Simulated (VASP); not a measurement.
Runs of VASP 6.6.1 on SnTe. The structure is that of space group Fm-3m (No. 225), or close to it. The cells are those of the table. 

```tsv
task	level	cell	cutoff (eV)	gap on the mesh (eV)	pressure (GPa)	relaxed volume (Å³/atom)
relaxation of cell and atoms	PBE	relaxed from a = 4.456 Å, angles 60.0°, 2 atoms	500	0.06	0.0	32.99
single point	PBE	a = 4.536 Å, angles 60.0°, 2 atoms	500	0.06	-0.1	-
relaxation of cell and atoms	PBEsol	relaxed from a = 4.456 Å, angles 60.0°, 2 atoms	500	(b)	0.0	31.05
single point	PBEsol	a = 4.444 Å, angles 60.0°, 2 atoms	500	(a)	0.0	-
single point	r2SCAN	a = 4.512 Å, angles 60.0°, 2 atoms	550	0.15	0.0	-
```

Alike in all rows: potentials or basis VASP PAW PBE potentials, release 64 (Sn_d, Te); no spin polarisation; k mesh 6 × 6 × 6; smearing gaussian 0.01 eV.

**Question.** Estimate the missing entries.

**Answer.** (a) 0.17; (b) 0.16.

Caveats: semilocal functionals underestimate gaps, and a narrow one can read as zero; spin-orbit coupling is left out, which moves the levels of the heavy elements; the PAW data sets were made with another functional, which shifts forces and pressure a little (at least some runs).

A k mesh can miss the band edges, and the runs leave out spin-orbit coupling on Sn, Te.

Wall time of the runs with 2 atoms in the input: PBEsol single point, 9.8 s; PBE single point, 10 s; PBEsol cell relaxation, 22 s; PBE cell relaxation, 41 s; r2SCAN single point, 72 s. They ran on one MPI rank of Intel Xeon (Emerald Rapids) or Intel Xeon 8481C. Launch command: `mpirun -np 1 vasp_std > vasp.out`. This isn't a like-for-like benchmark. The hosts were shared with other jobs, which can slow a run.
